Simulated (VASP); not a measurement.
**MgF2: single point with PBEsol**

The system is MgF2.

```
CELL_PARAMETERS angstrom
4.95480 0.00000 0.00000
0.00000 4.95480 0.00000
0.00000 0.00000 4.95480
ATOMIC_POSITIONS crystal
Mg 0.00000 0.50000 0.50000
Mg 0.50000 0.50000 0.00000
Mg 0.50000 0.00000 0.50000
Mg 0.00000 0.00000 0.00000
F 0.34008 0.15992 0.84008
F 0.15992 0.84008 0.34008
F 0.84008 0.34008 0.15992
F 0.65992 0.65992 0.65992
F 0.34008 0.34008 0.34008
F 0.15992 0.65992 0.84008
F 0.84008 0.15992 0.65992
F 0.65992 0.84008 0.15992
```

```json
{
 "Program": "VASP 6.6.1",
 "Task": "single point",
 "Functional": "PBEsol",
 "Potentials or basis": "VASP PAW PBE potentials, release 64 (Mg_sv, F)",
 "Cutoff": "750 eV",
 "k mesh": "6 × 6 × 6",
 "Occupations": "gaussian, width 0.02 eV",
 "Spin": "no spin polarisation",
 "Dipole correction": "no",
 "Mended": "yes",
 "Further INCAR settings": "ALGO = Normal; EDIFF = 1e-06; NBANDS = 60"
}
```

```json
{"Pressure": "-0.6 GPa", "Band gap on the k mesh": "6.80 eV"}
```

Levels at points of the mesh, in eV from the valence-band top:
```
           k point  band 44  band 45  band 46  band 47  band 48  band 49  band 50  band 51  band 52  band 53
(0.00, 0.00, 0.00)    -0.85    -0.28     0.00     0.00     0.00     6.80    12.46    12.46    12.46    13.43
(0.50, 0.00, 0.00)    -0.69    -0.29    -0.29    -0.06    -0.06     9.09     9.09    12.84    12.84    13.51
(0.50, 0.50, 0.00)    -0.88    -0.28    -0.28    -0.28    -0.28    10.65    10.65    10.65    10.65    13.48
(0.50, 0.50, 0.50)    -0.96    -0.51    -0.51    -0.51    -0.51    11.78    11.78    11.78    11.78    11.86
```

It took 2.7 min on 1 thread of Intel(R) Xeon(R) 6975P-C (Granite Rapids), with other jobs on the host, peak memory 0.45 GiB.

Caveat: the PAW data sets were made with another functional, which shifts forces and pressure a little. A k mesh can miss the band edges.
